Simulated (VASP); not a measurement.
# Ag in VASP: single point with PBE

Aim: the single point of Ag with PBE.

All numbers are computed with VASP 6.6.1; they aren't measurements. Logs are shortened: lines on timing, memory, paths and dates and some standing lists are left out, and cuts for length are marked.

### Step 1. The cell of the first run

The cell holds a slab with vacuum, 4 atoms: a = 2.920 Å, b = 2.920 Å, c = 35.498 Å, α = 90.00°, β = 90.00°, γ = 120.00°.

### Step 2. Single point, PBE

File INCAR:

```
  PREC = Accurate
  ENCUT = 400
  EDIFF = 1E-6
  ISMEAR = 1
  SIGMA = 0.1
  LREAL = F
  LASPH = T
  NELM = 120
  ALGO = Normal
  ISIF = 2
  LWAVE = F
  LCHARG = F
  LDIPOL = T
  IDIPOL = 3
  DIPOL = 0.5 0.5 0.718
  GGA = PE
  NBANDS = 30
  GGA_COMPAT = F
  NELMDL = -8
```

File KPOINTS:

```
regular mesh
0
Gamma
  15 15 1
```

File POSCAR:

```
Ag
1.0
    1.4602435423      2.5292160067      0.0000000000
   -2.9204870846      0.0000000000      0.0000000000
    0.0000000000      0.0000000000     35.4977870005
Ag
4
Direct
    0.6666666667      0.3333333333      0.6176015031
    0.3333333333      0.6666666667      0.6844523719
    0.0000000000      1.0000000000      0.7521179249
    0.6666666667      0.3333333333      0.8194248405
```

Potentials or basis: VASP PAW PBE potentials, release 64 (Ag).

Command:

```bash
$ cat potpaw_PBE.64/Ag/POTCAR > POTCAR
$ mpirun -np 1 vasp_std > vasp.out
```

OUTCAR:

```text
PREC = Accurate
   ENCUT = 400
   EDIFF = 1E-6
   ISMEAR = 1
   LREAL = F
   LASPH = T
   NELM = 120
   ISIF = 2
   GGA = PE
   NELMDL = -8

 ion  position               nearest neighbor table
   1  0.667  0.333  0.618-   2 2.91   2 2.91   2 2.91
   2  0.333  0.667  0.684-   1 2.91   1 2.91   1 2.91   3 2.93   3 2.93   3 2.93
   3  0.000  0.000  0.752-   4 2.92   4 2.92   4 2.92   2 2.93   2 2.93   2 2.93
   4  0.667  0.333  0.819-   3 2.92   3 2.92   3 2.92

  LATTYP: Found a hexagonal cell.
 ALAT       =     2.9204870846
 C/A-ratio  =    12.1547488388

  Lattice vectors:

 A1 = (   1.4602435423,   2.5292160067,   0.0000000000)
 A2 = (  -2.9204870846,   0.0000000000,   0.0000000000)
 A3 = (   0.0000000000,   0.0000000000,  35.4977870005)

Analysis of symmetry for initial positions (statically):
=====================================================================
 Subroutine PRICEL returns:
 Original cell was already a primitive cell.

 Routine SETGRP: Setting up the symmetry group for a
 hexagonal supercell.

 Subroutine GETGRP returns: Found  6 space group operations
 (whereof  6 operations were pure point group operations)
 out of a pool of 24 trial point group operations.

The static configuration has the point symmetry C_3v.

Analysis of symmetry for dynamics (positions and initial velocities):
=====================================================================
 Subroutine PRICEL returns:
 Original cell was already a primitive cell.

 Routine SETGRP: Setting up the symmetry group for a
 hexagonal supercell.

 Subroutine GETGRP returns: Found  6 space group operations
 (whereof  6 operations were pure point group operations)
 out of a pool of 24 trial point group operations.

The dynamic configuration has the point symmetry C_3v.

 Subroutine INISYM returns: Found  6 space group operations
 (whereof  6 operations are pure point group operations),
 and found     1 'primitive' translations

----------------------------------------------------------------------------------------

                                     Primitive cell

  volume of cell :     262.2059

  direct lattice vectors                    reciprocal lattice vectors
     1.460243542  2.529216007  0.000000000     0.000000000  0.395379437  0.000000000
    -2.920487085  0.000000000  0.000000000    -0.342408636  0.197689718  0.000000000
     0.000000000  0.000000000 35.497787000     0.000000000  0.000000000  0.028170770

  length of vectors
     2.920487085  2.920487085 35.497787000     0.395379437  0.395379437  0.028170770

  position of ions in fractional coordinates (direct lattice)
[... 93 lines left out ...]
   PSTRESS=    0.0 pullay stress
   NELECT =      44.0000    total number of electrons
   NUPDOWN=      -1.0000    fix difference up-down
   EMIN   =  10.00;   EMAX   =-10.00  energy-range for DOS
   EFERMI =   0.00;   METHOD = LEGACY
   ISMEAR =     1;   SIGMA  =   0.10  broadening in eV -4-tet -1-fermi 0-gaus
   EFERMI_NEDOS =   21; number of points for ismear=-14 and -15
   IALGO  =     38    algorithm
   IMIX   =      4    mixing-type and parameters
     AMIX     =   0.40;   BMIX     =  1.00
     AMIX_MAG =   1.60;   BMIX_MAG =  1.00
  volume/ion in A,a.u.               =      65.55       442.36
  Fermi-wavevector in a.u.,A,eV,Ry     =   0.902980  1.706385 11.093826  0.815373
  Thomas-Fermi vector in A             =   2.026250
   LORBIT       =      0    0 simple, 1 ext, 2 COOP (PROOUT), +10 PAW based schemes
   GGA     = PE    functional components
   LHFCALC =     F    Hartree Fock is set to
   AEXX    =    0.0000 exact exchange contribution
   IVDW    =     0    specifies the selected vdW correction
   LEPSILON=     F    determine dielectric tensor
   LRPA    =     F    only Hartree local field effects (RPA)
 non-spin polarized calculation
 Methfessel and Paxton  Order N= 1 SIGMA  =   0.10
  energy-cutoff  :      400.00
  volume of cell :      262.21
 maximum number of plane-waves:      4807
 NGX is ok and might be reduce to    20

 dipolmoment           0.000000      0.000000     -0.006322 electrons x Angstroem

 number of electron      44.0000000 magnetization

 dipolmoment           0.000000      0.000000      0.000305 electrons x Angstroem

 Free energy of the ion-electron system (eV)
  ---------------------------------------------------
  ext. energy  EPLUGINS =         0.00000000
  ---------------------------------------------------
  free energy    TOTEN  =       -10.17901563 eV

  energy without entropy =      -10.17571046  energy(sigma->0) =      -10.17791390

 E-fermi :  -1.0612     XC(G=0):  -3.7306

 val. band max:       -1.0686935461   @ k =   0.1333   0.0667   0.0000
 cond. band min:      -1.0497906838   @ k =   0.2000   0.2000   0.0000
 fundamental gap:      0.0189028624
 Fermi energy:        -1.0612173303

 k-point     1 :       0.0000    0.0000    0.0000
  band No.  band energies     occupation
      1      -8.3148      2.00000
      2      -7.4575      2.00000
      3      -7.1569      2.00000
      4      -7.0025      2.00000
      5      -5.8539      2.00000
      6      -5.8180      2.00000
[... 781 lines left out ...]
     29       5.9605      0.00000
     30       6.8828      0.00000

 [... further k-points ...]

------------------------ aborting loop because EDIFF is reached ----------------------------------------

 vacuum level on the upper side and lower side of the slab       (xc-potential included)        -0.006        -0.013

  FORCE on cell =-STRESS in cart. coord.  units (eV):
  Direction    XX          YY          ZZ          XY          YZ          ZX
  --------------------------------------------------------------------------------------
  -------------------------------------------------------------------------------------
  Total       -0.7501895     -0.7501895     -0.2143406      0.0000000      0.0000000      0.0000000
  in kB       -4.5839417     -4.5839417     -1.3097024      0.0000000      0.0000000      0.0000000
  external PRESSURE =      -3.4925286 kB  Pullay stress =       0.0000000 kB

 VOLUME and BASIS-vectors are now :
 -----------------------------------------------------------------------------
  energy-cutoff  :      400.00
  volume of cell :      262.21
      direct lattice vectors                 reciprocal lattice vectors
     1.460243542  2.529216007  0.000000000     0.000000000  0.395379437  0.000000000
    -2.920487085  0.000000000  0.000000000    -0.342408636  0.197689718  0.000000000
     0.000000000  0.000000000 35.497787000     0.000000000  0.000000000  0.028170770

 POSITION                                       TOTAL-FORCE (eV/Angst)
 -----------------------------------------------------------------------------------
      0.00000      1.68614     21.92349        -0.000000     -0.000000     -0.021215
     -1.46024      0.84307     24.29654         0.000000     -0.000000      0.029102
      0.00000      0.00000     26.69852        -0.000000     -0.000000      0.015818
      0.00000      1.68614     29.08777        -0.000000      0.000000     -0.023705
 -----------------------------------------------------------------------------------
    total drift:                                0.000000      0.000000     -0.000524

  FREE ENERGIE OF THE ION-ELECTRON SYSTEM (eV)
  ---------------------------------------------------
  free  energy   TOTEN  =       -10.1790156261 eV

  energy  without entropy=      -10.1757104576  energy(sigma->0) =      -10.17791390

 vacuum level on the upper side and lower side of the slab         3.372         3.365
```

OSZICAR:

```text
N       E                     dE             d eps       ncg     rms          rms(c)
DAV:   1     0.237641751381E+03    0.23764E+03   -0.16399E+04  1660   0.969E+02
DAV:   2    -0.314288932280E+01   -0.24078E+03   -0.22787E+03  1962   0.232E+02
DAV:   3    -0.109293360821E+02   -0.77864E+01   -0.76115E+01  1820   0.438E+01
[... 17 lines left out ...]
DAV:  21    -0.101790002684E+02   -0.14162E-04   -0.51479E-07  1286   0.197E-03    0.604E-04
DAV:  22    -0.101790084427E+02   -0.81743E-05   -0.19650E-07  1238   0.106E-03    0.275E-04
DAV:  23    -0.101790127781E+02   -0.43354E-05   -0.18037E-07  1286   0.781E-04    0.208E-04
DAV:  24    -0.101790148945E+02   -0.21164E-05   -0.46038E-08  1210   0.627E-04    0.192E-04
DAV:  25    -0.101790156261E+02   -0.73160E-06   -0.14514E-08  1068   0.537E-04
   1 F= -.10179016E+02 E0= -.10177914E+02  d E =-.330517E-02
```

Run time: 4.1 min. Hardware: 1 thread of Intel Xeon 8481C, shared host; peak memory 0.34 GiB.

Results:

| Quantity | Value |
| --- | --- |
| Free energy | -10.1790 eV |
| Largest force | 0.029 eV/Å |
| Band gap on the k mesh | zero (bands 22 and 23 overlap by 6.47 eV) |

Forces in eV/Å, atoms in the order of the input:
```
Ag   0.000  0.000 -0.021
Ag   0.000  0.000  0.029
Ag   0.000  0.000  0.016
Ag   0.000  0.000 -0.024
```
